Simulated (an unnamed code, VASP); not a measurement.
Cs in VASP and in the unnamed code

The input INCAR:

```
PREC = Accurate
ENCUT = 520
EDIFF = 1E-6
ISMEAR = -1
SIGMA = 0.1
LREAL = False
LASPH = True
NELM = 100
ALGO = Normal
ISIF = 2
LWAVE = False
LCHARG = True
GGA = PE
LELF = True
LVHAR = True
NBANDS = 16
```

The input KPOINTS:

```
Automatic mesh
0
Gamma
  8 8 4
```

POSCAR

```
Cs
1.0
    5.3306505995      0.0000000000      0.0000000000
   -2.6653252997      4.6164788378      0.0000000000
    0.0000000000      0.0000000000      8.7357888125
Cs
2
Direct
    0.3333333333      0.6666666667      0.2500000000
    0.6666666667      0.3333333333      0.7500000000
```

Input for the unnamed code:

```yaml
crystal:
  lattice:
    - [5.3306505995, 0.0, 0.0]
    - [-2.6653252997, 4.6164788378, 0.0]
    - [0.0, 0.0, 8.7357888125]
  atoms:
    - { symbol: Cs, position: [0.3333333333, 0.6666666667, 0.25] }
    - { symbol: Cs, position: [0.6666666667, 0.3333333333, 0.75] }
hamiltonian:
  xc: pbe
  pseudopotentials:
    kind: paw
    paw:
      Cs: "pseudopotentials/Cs.paw"
basis:
  ecutwfc: 420
  fft_grid_basis: typed
kpoints:
  mp_grid: { grid: [8, 8, 4], shift: [0, 0, 0] }
magnetization:
  spin_polarized: false
scf:
  occupations: { method: fermi_dirac, width: 0.1 }
  lower_state_search: "off"
output:
  stress: true
```

Alike in both runs: task single point; functional PBE; k mesh 8 × 8 × 4; occupations fermi-dirac, width 0.1 eV; no spin polarisation.

```csv
,VASP,unnamed code
version,VASP 6.6.1,unnamed code
potentials or method,"VASP PAW PBE potentials, release 64 (Cs_sv)","plane waves (420 eV) with PAW, scalar-relativistic"
plane-wave cutoff (eV),520,420
valence electrons in the cell,18,18
```

```tsv
	VASP	unnamed code	unnamed code less VASP
pressure (GPa)	0.2	0.2	+0.01
```

Neither program's run includes spin-orbit coupling.
